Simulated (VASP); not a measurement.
# La2N3O (P6/mmm) in VASP: single point with PBE

Aim: the single point of La2N3O with PBE.

Everything below comes from runs of VASP 6.6.1. Logs are shortened: lines on timing, memory, paths and dates and some standing lists are left out, and cuts for length are marked.

## (1) The cell of the first run

Symmetry: P6/mmm, No. 191, hexagonal system. Conventional cell: a = 5.124 Å, b = 5.124 Å, c = 4.124 Å, α = 90.00°, β = 90.00°, γ = 120.00°. La (site symmetry -6m2) has 6 N at 2.54 Å and 3 La at 2.96 Å and 3 O at 2.96 Å within 3.3 Å. Within 3.3 Å of N (site symmetry mmm) lie 4 La at 2.54 Å and 4 N at 2.56 Å and 4 O at 3.29 Å. Within 3.9 Å of O (site symmetry 6/mmm) lie 6 La at 2.96 Å and 12 N at 3.29 Å.

The cell was generated, and may not be a known phase.

## (2) Single point, PBE

The input, INCAR:

```
PREC     = Accurate       # precision mode
ENCUT    = 600            # plane-wave cutoff, eV
EDIFF    = 1E-6           # SCF threshold, eV
ISMEAR   = 0              # smearing method
SIGMA    = 0.2            # smearing width, eV
LREAL    = False          # projectors in reciprocal space
LASPH    = True           # aspherical terms in the spheres
NELM     = 200            # most SCF steps
ALGO     = Normal         # electronic algorithm
ISIF     = 2              # what is computed and relaxed
LWAVE    = False          # write WAVECAR
LCHARG   = False          # write CHGCAR
GGA      = PE             # functional
NBANDS   = 30             # bands
GGA_COMPAT= False        
LMAXMIX  = 6              # l up to which the mixer works
```

The input, KPOINTS:

```
regular mesh
0
Gamma
  4 4 4
```

The input, POSCAR:

```
La2N3O
1.0
    5.1237266125      0.0000000000      0.0000000000
   -2.5618633062      4.4372774084      0.0000000000
    0.0000000000      0.0000000000      4.1242134855
La N O
2 3 1
Direct
    0.6666666667      0.3333333333      0.0000000000
    0.3333333333      0.6666666667      0.0000000000
    0.5000000000      0.0000000000      0.5000000000
    0.5000000000      0.5000000000      0.5000000000
    0.0000000000      0.5000000000      0.5000000000
    0.0000000000      0.0000000000      0.0000000000
```

Potentials or basis: VASP PAW PBE potentials, release 64 (La, N, O).

Run with:

```
> cat potpaw_PBE.64/La/POTCAR potpaw_PBE.64/N/POTCAR potpaw_PBE.64/O/POTCAR > POTCAR
> mpirun -np 1 vasp_std > vasp.out
```

OUTCAR:

```text
PREC = Accurate
   ENCUT = 600
   EDIFF = 1E-6
   ISMEAR = 0
   LREAL = False
   LASPH = True
   NELM = 200
   ISIF = 2
   GGA = PE

 ion  position               nearest neighbor table
   1  0.667  0.333  0.000-   3 2.54   3 2.54   5 2.54   5 2.54   4 2.54   4 2.54   2 2.96   2 2.96
                             2 2.96
   2  0.333  0.667  0.000-   3 2.54   3 2.54   5 2.54   5 2.54   4 2.54   4 2.54   1 2.96   1 2.96
                             1 2.96
   3  0.500  0.000  0.500-   1 2.54   2 2.54   1 2.54   2 2.54
   4  0.500  0.500  0.500-   1 2.54   2 2.54   1 2.54   2 2.54
   5  0.000  0.500  0.500-   1 2.54   2 2.54   1 2.54   2 2.54
   6  0.000  0.000  0.000-

  LATTYP: Found a hexagonal cell.
 ALAT       =     5.1237266125
 C/A-ratio  =     0.8049245788

  Lattice vectors:

 A1 = (   5.1237266125,   0.0000000000,   0.0000000000)
 A2 = (  -2.5618633062,   4.4372774084,   0.0000000000)
 A3 = (   0.0000000000,   0.0000000000,   4.1242134855)

Analysis of symmetry for initial positions (statically):
=====================================================================
 Subroutine PRICEL returns:
 Original cell was already a primitive cell.

 Routine SETGRP: Setting up the symmetry group for a
 hexagonal supercell.

 Subroutine GETGRP returns: Found 24 space group operations
 (whereof 24 operations were pure point group operations)
 out of a pool of 24 trial point group operations.

The static configuration has the point symmetry D_6h.

Analysis of symmetry for dynamics (positions and initial velocities):
=====================================================================
 Subroutine PRICEL returns:
 Original cell was already a primitive cell.

 Routine SETGRP: Setting up the symmetry group for a
 hexagonal supercell.

 Subroutine GETGRP returns: Found 24 space group operations
 (whereof 24 operations were pure point group operations)
 out of a pool of 24 trial point group operations.

The dynamic configuration has the point symmetry D_6h.

 Subroutine INISYM returns: Found 24 space group operations
 (whereof 24 operations are pure point group operations),
 and found     1 'primitive' translations

----------------------------------------------------------------------------------------

                                     Primitive cell

  volume of cell :      93.7656

  direct lattice vectors                    reciprocal lattice vectors
     5.123726612  0.000000000  0.000000000     0.195170444  0.112681709  0.000000000
    -2.561863306  4.437277408  0.000000000     0.000000000  0.225363417  0.000000000
     0.000000000  0.000000000  4.124213486     0.000000000  0.000000000  0.242470474

  length of vectors
     5.123726612  5.123726612  4.124213486     0.225363417  0.225363417  0.242470474

  position of ions in fractional coordinates (direct lattice)
     0.666666667  0.333333333  0.000000000
     0.333333333  0.666666667  0.000000000
     0.500000000  0.000000000  0.500000000
     0.500000000  0.500000000  0.500000000
     0.000000000  0.500000000  0.500000000
     0.000000000  0.000000000  0.000000000

  ion indices of the primitive-cell ions
   primitive index   ion index
                 1           1
                 2           2
                 3           3
                 4           4
                 5           5
                 6           6

----------------------------------------------------------------------------------------

 KPOINTS: regular mesh

Automatic generation of k-mesh.
 Grid dimensions read from file:
 generate k-points for:    4    4    4

 Generating k-lattice:

  Cartesian coordinates                     Fractional coordinates (reciprocal lattice)
     0.048792611  0.028170427  0.000000000     0.250000000  0.000000000  0.000000000
     0.000000000  0.056340854  0.000000000     0.000000000  0.250000000  0.000000000
     0.000000000  0.000000000  0.060617619     0.000000000  0.000000000  0.250000000

  Length of vectors
     0.056340854  0.056340854  0.060617619

  Shift w.r.t. Gamma in fractional coordinates (k-lattice)
     0.000000000  0.000000000  0.000000000

 Subroutine IBZKPT returns following result:
 ===========================================

 Found     12 irreducible k-points:

 Following reciprocal coordinates:
            Coordinates               Weight
  0.000000  0.000000  0.000000      1.000000
  0.250000  0.000000  0.000000      6.000000
  0.500000  0.000000  0.000000      3.000000
  0.250000  0.250000  0.000000      6.000000
  0.000000  0.000000  0.250000      2.000000
  0.250000  0.000000  0.250000     12.000000
  0.500000  0.000000  0.250000      6.000000
  0.250000  0.250000  0.250000     12.000000
  0.000000  0.000000  0.500000      1.000000
  0.250000  0.000000  0.500000      6.000000
  0.500000  0.000000  0.500000      3.000000
  0.250000  0.250000  0.500000      6.000000
   k-points           NKPTS =     12   k-points in BZ     NKDIM =     12   number of bands    NBANDS=     30
   number of dos      NEDOS =    301   number of ions     NIONS =      6
   total plane-waves  NPLWV =  63504
   dimension x,y,z NGX =    42 NGY =   42 NGZ =   36
   dimension x,y,z NGXF=    84 NGYF=   84 NGZF=   72
   ions per type =               2   3   1
   NGX,Y,Z   is equivalent  to a cutoff of  13.63, 13.63, 14.51 a.u.
   NGXF,Y,Z  is equivalent  to a cutoff of  27.25, 27.25, 29.02 a.u.
 SYSTEM =  unknown system
   PREC   = accura    normal or accurate (medium, high low for compatibility)
   ISTART =      0    job   : 0-new  1-cont  2-samecut
   ICHARG =      2    charge: 1-file 2-atom 10-const
   ISPIN  =      1    spin polarized calculation?
   LNONCOLLINEAR =      F non collinear calculations
   LSORBIT =      F    spin-orbit coupling
   LASPH  =      T    aspherical Exc in radial PAW
   ENCUT  =  600.0 eV  44.10 Ry    6.64 a.u.  10.23 10.23  8.24*2*pi/ulx,y,z
   NELM   =    200;   NELMIN=  2; NELMDL= -5     # of ELM steps
   EDIFF  = 0.1E-05   stopping-criterion for ELM
   LREAL  =      F    real-space projection
   EDIFFG = 0.1E-04   stopping-criterion for IOM
   NSW    =      0    number of steps for IOM
   IBRION =     -1    ionic relax: 0-MD 1-quasi-New 2-CG
   NFREE  =      0    steps in history (QN), initial steepest desc. (CG)
   ISIF   =      2    stress and relaxation
   ISYM   =      2    0-nonsym 1-usesym 2-fastsym
   POTIM  = 0.5000    time-step for ionic-motion
   TEBEG  =    0.0;   TEEND  =   0.0 temperature during run
   PSTRESS=    0.0 pullay stress
   NELECT =      43.0000    total number of electrons
   NUPDOWN=      -1.0000    fix difference up-down
   EMIN   =  10.00;   EMAX   =-10.00  energy-range for DOS
   EFERMI =   0.00;   METHOD = LEGACY
   ISMEAR =     0;   SIGMA  =   0.20  broadening in eV -4-tet -1-fermi 0-gaus
   EFERMI_NEDOS =   21; number of points for ismear=-14 and -15
   IALGO  =     38    algorithm
   IMIX   =      4    mixing-type and parameters
     AMIX     =   0.40;   BMIX     =  1.00
     AMIX_MAG =   1.60;   BMIX_MAG =  1.00
  volume/ion in A,a.u.               =      15.63       105.46
  Fermi-wavevector in a.u.,A,eV,Ry     =   1.262457  2.385697 21.684917  1.593796
  Thomas-Fermi vector in A             =   2.395864
   LORBIT       =      0    0 simple, 1 ext, 2 COOP (PROOUT), +10 PAW based schemes
   GGA     = PE    functional components
   LHFCALC =     F    Hartree Fock is set to
   AEXX    =    0.0000 exact exchange contribution
   IVDW    =     0    specifies the selected vdW correction
   LEPSILON=     F    determine dielectric tensor
   LRPA    =     F    only Hartree local field effects (RPA)
 non-spin polarized calculation
 Gauss-broadening in eV      SIGMA  =   0.20
  energy-cutoff  :      600.00
  volume of cell :       93.77
 maximum number of plane-waves:      3148
 NGX is ok and might be reduce to    42
   NGX = 21   NGY = 21   NGZ = 17

 number of electron      43.0000001 magnetization

 Free energy of the ion-electron system (eV)
  ---------------------------------------------------
  ext. energy  EPLUGINS =         0.00000000
  ---------------------------------------------------
  free energy    TOTEN  =       -38.05599271 eV

  energy without entropy =      -38.00493335  energy(sigma->0) =      -38.03046303

 E-fermi :   5.8819     XC(G=0): -10.5375

 val. band max:        5.7619756174   @ k =   0.2500   0.2500   0.2500
 cond. band min:       5.9565163113   @ k =   0.2500   0.2500   0.5000
 fundamental gap:      0.1945406939
 Fermi energy:         5.8819124578

 k-point     1 :       0.0000    0.0000    0.0000
  band No.  band energies     occupation
      1     -25.8010      2.00000
      2     -24.6850      2.00000
      3     -11.0366      2.00000
      4     -11.0366      2.00000
      5      -9.5972      2.00000
      6      -9.4775      2.00000
[... 22 lines left out ...]
     29       9.5764      0.00000
     30       9.5814      0.00000

 k-point     2 :       0.2500    0.0000    0.0000
  band No.  band energies     occupation
      1     -25.6733      2.00000
      2     -24.8445      2.00000
      3     -11.1483      2.00000
      4     -10.8327      2.00000
      5      -9.7084      2.00000
      6      -9.3321      2.00000
[... 22 lines left out ...]
     29       9.6437      0.00000
     30       9.6589      0.00000

 k-point     3 :       0.5000    0.0000    0.0000
  band No.  band energies     occupation
      1     -25.4589      2.00000
      2     -25.0903      2.00000
      3     -11.2487      2.00000
      4     -10.8060      2.00000
      5      -9.0860      2.00000
      6      -9.0688      2.00000
[... 286 lines left out ...]
     29       9.7778      0.00000
     30       9.8099      0.00000

 k-point    12 :       0.2500    0.2500    0.5000
  band No.  band energies     occupation
      1     -25.4149      2.00000
      2     -25.0515      2.00000
      3     -11.2098      2.00000
      4     -10.8375      2.00000
      5     -10.0537      2.00000
      6      -9.8665      2.00000
[... 22 lines left out ...]
     29       9.7676      0.00000
     30       9.8572      0.00000

------------------------ aborting loop because EDIFF is reached ----------------------------------------

  FORCE on cell =-STRESS in cart. coord.  units (eV):
  Direction    XX          YY          ZZ          XY          YZ          ZX
  --------------------------------------------------------------------------------------
  -------------------------------------------------------------------------------------
  Total       -0.1749743     -0.1749743     -0.2306281     -0.0000000     -0.0000000      0.0000000
  in kB       -2.9897931     -2.9897931     -3.9407524     -0.0000000     -0.0000000      0.0000000
  external PRESSURE =      -3.3067795 kB  Pullay stress =       0.0000000 kB

 VOLUME and BASIS-vectors are now :
 -----------------------------------------------------------------------------
  energy-cutoff  :      600.00
  volume of cell :       93.77
      direct lattice vectors                 reciprocal lattice vectors
     5.123726612  0.000000000  0.000000000     0.195170444  0.112681709  0.000000000
    -2.561863306  4.437277408  0.000000000     0.000000000  0.225363417  0.000000000
     0.000000000  0.000000000  4.124213486     0.000000000  0.000000000  0.242470474

 POSITION                                       TOTAL-FORCE (eV/Angst)
 -----------------------------------------------------------------------------------
      2.56186      1.47909      0.00000        -0.000000     -0.000000     -0.000000
     -0.00000      2.95818      0.00000         0.000000      0.000000      0.000000
      2.56186      0.00000      2.06211         0.000000      0.000000      0.000000
      1.28093      2.21864      2.06211         0.000000      0.000000      0.000000
     -1.28093      2.21864      2.06211         0.000000      0.000000      0.000000
      0.00000      0.00000      0.00000         0.000000      0.000000      0.000000
 -----------------------------------------------------------------------------------
    total drift:                               -0.000000     -0.000000      0.000000

  FREE ENERGIE OF THE ION-ELECTRON SYSTEM (eV)
  ---------------------------------------------------
  free  energy   TOTEN  =       -38.0559927135 eV

  energy  without entropy=      -38.0049333521  energy(sigma->0) =      -38.03046303
```

Wall time 78 s (1 thread of Intel Xeon 8481C, shared host); peak memory 0.27 GiB.

Results:

| Item | Value |
| --- | --- |
| Free energy | -38.0560 eV |
| Pressure | -0.3 GPa |
| Band gap on the k mesh | zero (an odd number of electrons rules out a gap without spin polarisation) |

Caveat: the k points lie up to 0.38 Å⁻¹ apart, too coarse for converged energies and pressures of a metal; spin-orbit coupling is left out, which moves the levels of the heavy elements; an odd number of electrons without spin polarisation forces a metal; a magnetic or distorted state may lie lower.

The gap in the log of VASP goes by the Fermi energy; the results here count the filled bands.